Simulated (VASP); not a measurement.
**MgTi: single point with LDA**

The system is MgTi.

```xyz
2
Lattice="2.8943 0.0000 0.0000 -1.4472 2.5066 0.0000 0.0000 0.0000 5.2589" Properties=species:S:1:pos:R:3 pbc="T T T"
Mg    0.0000    0.0000    0.0000
Ti    1.4472    0.8355    2.6295
```

| Property | Result |
| --- | --- |
| Program | VASP 6.6.1 |
| Task | single point |
| Functional | LDA |
| Potentials or basis | VASP PAW LDA potentials, release 64 (Mg, Ti_sv) |
| Cutoff | 520 eV |
| k mesh | 13 × 13 × 6 |
| Occupations | fermi-dirac, width 0.03 eV |
| Spin | collinear spin |
| Starting moments | [0.0, 0.15] μB |
| Fixed moment | 0.15 μB |
| Dipole correction | no |
| Further INCAR settings | ALGO = Normal; EDIFF = 1e-06; NBANDS = 18 |

```json
{
  "Pressure": "-5.3 GPa",
  "Net moment": "0.15 μB per cell",
  "Site moments": "Mg +0.01; Ti +0.08 μB",
  "Valence electrons inside the program's atomic spheres": "Mg 0.42; Ti 10.23"
}
```

Stress tensor (GPa, compression positive):
```
-5.28  0.00  0.00
 0.00 -5.28  0.00
 0.00  0.00 -5.43
```

Run time: 95 s on 1 thread of Intel Xeon 8259CL, with other jobs on the host, peak memory 0.22 GiB.

Caveat: the cell stands under tension; the total moment is fixed, so each spin has its own Fermi level and the state may be an excited one.
